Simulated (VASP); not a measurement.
# Ti14N16O (a cell with a defect) in VASP: single point with PBE

Aim: the single point of Ti14N16O (a cell with a defect) with PBE.

All numbers are computed with VASP 6.6.1; they aren't measurements. Logs are shortened: lines on timing, memory, paths and dates and some standing lists are left out, and cuts for length are marked.

## Step 1: The cell of the first run

The cell holds a defect, 31 atoms: a = 7.355 Å, b = 7.355 Å, c = 7.355 Å, α = 109.47°, β = 109.47°, γ = 109.47°.

## Step 2: Single point, PBE

Input file INCAR:

```
SYSTEM = Ti14N16O
ALGO = Normal ; EDIFF = 1E-6
ENCUT = 520 ; GGA = PE
GGA_COMPAT = .FALSE. ; ISIF = 2
ISMEAR = 1 ; LASPH = .TRUE.
LCHARG = .FALSE. ; LREAL = Auto
LWAVE = .FALSE. ; NBANDS = 148
NELM = 120 ; PREC = Accurate
SIGMA = 0.1
```

Input file KPOINTS:

```
k-points
0
G
  1 1 1
  0 0 0
```

Input file POSCAR:

```
Ti14N16O
1.0
   -4.2465873400      4.2465873400      4.2465873400
    4.2465873400     -4.2465873400      4.2465873400
    4.2465873400      4.2465873400     -4.2465873400
O Ti N
1 14 16
Direct
    0.1392664162      0.2454786436      0.1072959211
    0.0155809818      0.2456374770      0.8084764836
    0.0147470180      0.4951145076      0.4808872011
    0.0081224045      0.7457204448      0.2383102993
    0.2396914083     -0.0279792903      0.7338857653
    0.2566227685      0.2455674207      0.5197226204
    0.2523576967      0.7454676536     -0.0059032107
    0.5105578495     -0.0116963331      0.4787434797
    0.4379688562      0.2456490157      0.2314446687
    0.5133022885      0.5192766152      0.0074675257
    0.5084268442      0.7454893180      0.7385781214
    0.7650958852     -0.0035681593      0.2317244227
    0.7272663324      0.2456373592     -0.0103992916
    0.7678705838      0.5023952951      0.7354995317
    0.7526482430      0.7459308490      0.4943315260
   -0.0023392902     -0.0015470069      0.4989857338
   -0.0050736034      0.2456751543      0.2520024703
   -0.0127239818      0.4964189669     -0.0096460986
    0.0001386996      0.7355226091      0.7364280420
    0.2562403438     -0.0051656773      0.2593867527
    0.2897690313      0.2456629092     -0.0428985643
    0.2448626195      0.4928574011      0.7461213549
    0.2487887132      0.7462977319      0.4985802317
    0.5005971454     -0.0015875100      0.0018078046
    0.5000388147      0.2456712688      0.7466442454
    0.5071016625      0.4964367458      0.5102302924
    0.5101673006      0.7556977505      0.2465710502
    0.7365344804     -0.0051564935      0.7396260217
    0.7469766299      0.2456083948      0.4995524241
    0.7479066709      0.4929006123      0.2490532786
    0.7481376799      0.7451840140     -0.0018944624
```

Potentials or basis: VASP PAW PBE potentials, release 64 (O, Ti_sv, N).

The run is started by

```sh
$ cat potpaw_PBE.64/O/POTCAR potpaw_PBE.64/Ti_sv/POTCAR potpaw_PBE.64/N/POTCAR > POTCAR
$ mpirun -np 1 vasp_gam > vasp.out
```

OUTCAR:

```text
SYSTEM = Ti14N16O
   EDIFF = 1E-6
   ENCUT = 520
   GGA = PE
   ISIF = 2
   ISMEAR = 1
   LASPH = .TRUE.
   LREAL = Auto
   NELM = 120
   PREC = Accurate

 ion  position               nearest neighbor table
   1  0.139  0.245  0.107-  17 1.74  21 1.81   9 2.08   2 2.08
   2  0.016  0.246  0.808-  21 1.95  18 2.01  28 2.01   1 2.08  16 2.32  22 2.32  13 2.86
   3  0.015  0.495  0.481-  17 1.95  23 1.99  30 2.12  22 2.12  19 2.17  29 2.28   5 2.87
   4  0.008  0.746  0.238-  20 2.03  18 2.03  31 2.13  23 2.13  30 2.23  16 2.23
   5  0.240  0.972  0.734-  21 1.94  23 2.00  19 2.03  24 2.14  16 2.14  25 2.22   3 2.87
   6  0.257  0.246  0.520-  25 2.00  16 2.07  22 2.07  20 2.17  26 2.17  17 2.25   9 2.86
   7  0.252  0.745  0.994-  22 2.09  24 2.10  19 2.12  27 2.12  18 2.17  20 2.17  14 2.91   8 2.91
[... 12 lines left out ...]
  16  0.998  0.998  0.499-   6 2.07  15 2.09  12 2.12   5 2.14   4 2.23   2 2.32
  17  0.995  0.246  0.252-   1 1.74   3 1.95  12 1.96   6 2.25  13 2.25
  18  0.987  0.496  0.990-   2 2.01   4 2.03  14 2.05  13 2.17   7 2.17
  19  0.000  0.736  0.736-  14 1.97   5 2.03   7 2.12  15 2.12   3 2.17
  20  0.256  0.995  0.259-   9 2.01   4 2.03   8 2.05   6 2.17   7 2.17
  21  0.290  0.246  0.957-   1 1.81  10 1.94   5 1.94   2 1.95   9 1.95
  22  0.245  0.493  0.746-   6 2.07   7 2.09   3 2.12  10 2.14  11 2.23   2 2.32
  23  0.249  0.746  0.499-   3 1.99   5 2.00   4 2.13  11 2.13   8 2.23
  24  0.501  0.998  0.002-  13 2.07   7 2.10  12 2.12   5 2.14  11 2.23   9 2.32
  25  0.500  0.246  0.747-  13 2.00   6 2.00  10 2.22   5 2.22  14 2.28   8 2.28
  26  0.507  0.496  0.510-   9 2.01  11 2.03  14 2.05   6 2.17  15 2.17
  27  0.510  0.756  0.247-   8 1.97  10 2.03  15 2.12   7 2.12  12 2.17
  28  0.737  0.995  0.740-   2 2.01  11 2.03   8 2.05  13 2.17  15 2.17
  29  0.747  0.246  0.500-  14 2.01   8 2.02  12 2.28   3 2.28
  30  0.748  0.493  0.249-  13 2.07  15 2.10   3 2.12  10 2.14   4 2.23   9 2.32
  31  0.748  0.745  0.998-  12 1.99  10 2.00  11 2.12   4 2.13  14 2.24

  LATTYP: Found a body centered cubic cell.
 ALAT       =     8.4931746800

  Lattice vectors:

 A1 = (  -4.2465873400,   4.2465873400,   4.2465873400)
 A2 = (   4.2465873400,  -4.2465873400,   4.2465873400)
 A3 = (   4.2465873400,   4.2465873400,  -4.2465873400)

Analysis of symmetry for initial positions (statically):
=====================================================================
 Subroutine PRICEL returns:
 Original cell was already a primitive cell.

 Routine SETGRP: Setting up the symmetry group for a
 body centered cubic supercell.

 Subroutine GETGRP returns: Found  1 space group operations
 (whereof  1 operations were pure point group operations)
 out of a pool of 48 trial point group operations.

The static configuration has the point symmetry C_1 .

Analysis of symmetry for dynamics (positions and initial velocities):
=====================================================================
[... 158 lines left out ...]
   EFERMI =   0.00;   METHOD = LEGACY
   ISMEAR =     1;   SIGMA  =   0.10  broadening in eV -4-tet -1-fermi 0-gaus
   EFERMI_NEDOS =   21; number of points for ismear=-14 and -15
   IALGO  =     38    algorithm
   IMIX   =      4    mixing-type and parameters
     AMIX     =   0.40;   BMIX     =  1.00
     AMIX_MAG =   1.60;   BMIX_MAG =  1.00
  volume/ion in A,a.u.               =       9.88        66.68
  Fermi-wavevector in a.u.,A,eV,Ry     =   1.538011  2.906419 32.184266  2.365477
  Thomas-Fermi vector in A             =   2.644439
   LORBIT       =      0    0 simple, 1 ext, 2 COOP (PROOUT), +10 PAW based schemes
   GGA     = PE    functional components
   LHFCALC =     F    Hartree Fock is set to
   AEXX    =    0.0000 exact exchange contribution
   IVDW    =     0    specifies the selected vdW correction
   LEPSILON=     F    determine dielectric tensor
   LRPA    =     F    only Hartree local field effects (RPA)
 non-spin polarized calculation
 Methfessel and Paxton  Order N= 1 SIGMA  =   0.10
  energy-cutoff  :      520.00
  volume of cell :      306.32
 maximum number of plane-waves:      4124
 NGX is ok and might be reduce to    54
   NGX = 27   NGY = 27   NGZ = 27

 number of electron     253.9999993 magnetization

 Free energy of the ion-electron system (eV)
  ---------------------------------------------------
  ext. energy  EPLUGINS =         0.00000000
  ---------------------------------------------------
  free energy    TOTEN  =      -293.89801990 eV

  energy without entropy =     -293.90960920  energy(sigma->0) =     -293.90188300

 E-fermi :  10.0944     XC(G=0): -12.5362

 val. band max:        9.7123727807   @ k =   0.0000   0.0000   0.0000
 cond. band min:      10.1687379793   @ k =   0.0000   0.0000   0.0000
 fundamental gap:      0.4563651986
 Fermi energy:        10.0944206295

 k-point     1 :       0.0000    0.0000    0.0000
  band No.  band energies     occupation
      1     -48.2130      2.00000
      2     -48.2009      2.00000
      3     -48.1589      2.00000
      4     -48.1420      2.00000
      5     -48.1055      2.00000
      6     -48.1011      2.00000
[... 131 lines left out ...]
    138      11.0432     -0.00000
    139      11.0675     -0.00000
 [bands above 139 left out]

------------------------ aborting loop because EDIFF is reached ----------------------------------------

  FORCE on cell =-STRESS in cart. coord.  units (eV):
  Direction    XX          YY          ZZ          XY          YZ          ZX
  --------------------------------------------------------------------------------------
  -------------------------------------------------------------------------------------
  Total        4.2130755      1.8611711      4.2032174      0.0072550     -0.0023300      3.6907851
  in kB       22.0358420      9.7345685     21.9842807      0.0379463     -0.0121868     19.3040824
  external PRESSURE =      17.9182304 kB  Pullay stress =       0.0000000 kB

 VOLUME and BASIS-vectors are now :
 -----------------------------------------------------------------------------
  energy-cutoff  :      520.00
  volume of cell :      306.32
      direct lattice vectors                 reciprocal lattice vectors
    -4.246587340  4.246587340  4.246587340     0.000000000  0.117741603  0.117741603
     4.246587340 -4.246587340  4.246587340     0.117741603  0.000000000  0.117741603
     4.246587340  4.246587340 -4.246587340     0.117741603  0.117741603  0.000000000

 POSITION                                       TOTAL-FORCE (eV/Angst)
 -----------------------------------------------------------------------------------
      0.90668      0.00460      1.17821         0.107181     -0.006330     -0.103612
      4.41022      2.45631     -2.32398        -0.026756     -0.002799      0.024246
      4.08205      0.00221      0.12304         0.017418      0.004344     -0.073536
      4.14428     -2.12027      2.18925        -0.012478      0.005191      0.020993
      6.22641      0.00661      2.02913         0.012185     -0.003935      0.028520
      2.16010      2.25400     -0.07445        -0.004497     -0.020890      0.005508
[... 23 lines left out ...]
     -0.02528      2.14053      4.21157         0.004560      0.000576     -0.006785
      4.22600      4.25109      2.10298         0.012033      0.000330      0.001458
 -----------------------------------------------------------------------------------
    total drift:                                0.060305     -0.012293     -0.010733

  FREE ENERGIE OF THE ION-ELECTRON SYSTEM (eV)
  ---------------------------------------------------
  free  energy   TOTEN  =      -293.8980198965 eV

  energy  without entropy=     -293.9096092040  energy(sigma->0) =     -293.90188300
```

OSZICAR:

```text
N       E                     dE             d eps       ncg     rms          rms(c)
DAV:   1     0.521699801034E+04    0.52170E+04   -0.13652E+05   304   0.232E+03
DAV:   2     0.903496800976E+03   -0.43135E+04   -0.42324E+04   312   0.740E+02
DAV:   3    -0.187681853147E+03   -0.10912E+04   -0.10501E+04   400   0.294E+02
[... 16 lines left out ...]
DAV:  20    -0.293899684752E+03    0.33552E-06   -0.20969E-05   408   0.210E-02    0.771E-03
DAV:  21    -0.293898027266E+03    0.16575E-02   -0.42090E-06   304   0.112E-02    0.126E-01
DAV:  22    -0.293898022274E+03    0.49924E-05   -0.13004E-06   224   0.620E-03    0.127E-01
DAV:  23    -0.293898019924E+03    0.23498E-05   -0.35078E-07   184   0.304E-03    0.127E-01
DAV:  24    -0.293898019896E+03    0.27372E-07   -0.13434E-07   184   0.164E-03
   1 F= -.29389802E+03 E0= -.29390188E+03  d E =0.115893E-01
```

Run time: 5.3 min. Hardware: 1 thread of Intel Xeon 8259CL, shared host; peak memory 0.42 GiB.

What came out:

```
Free energy   : -293.8980 eV
Pressure      : 1.8 GPa
Largest force : 0.149 eV/Å
```

Forces on the atoms (eV/Å):
```
O    0.107 -0.006 -0.104
Ti  -0.027 -0.003  0.024
Ti   0.017  0.004 -0.074
Ti  -0.012  0.005  0.021
Ti   0.012 -0.004  0.029
Ti  -0.004 -0.021  0.006
Ti  -0.012  0.001 -0.004
Ti   0.020 -0.002  0.058
Ti  -0.034  0.013  0.032
Ti  -0.027 -0.006 -0.015
Ti  -0.012 -0.002  0.024
Ti   0.080  0.004  0.001
Ti   0.000  0.021  0.002
Ti  -0.050 -0.007 -0.010
Ti  -0.007  0.003 -0.006
N    0.007 -0.002 -0.006
N   -0.053 -0.002  0.049
N    0.017  0.008 -0.008
N    0.020  0.000  0.015
N    0.009 -0.010 -0.024
N   -0.057  0.001  0.053
N    0.005 -0.001 -0.008
N   -0.004  0.000 -0.016
N    0.006  0.002 -0.006
N   -0.008  0.002  0.005
N    0.020 -0.008 -0.010
N   -0.016  0.001 -0.022
N    0.007  0.009 -0.019
N   -0.021  0.000  0.016
N    0.005  0.001 -0.007
N    0.012  0.000  0.001
```

Stress tensor (GPa, compression positive):
```
2.20 0.00 1.93
0.00 0.97 0.00
1.93 0.00 2.20
```

Caveat: the k points lie up to 1.05 Å⁻¹ apart, too coarse for converged energies, forces and pressures.
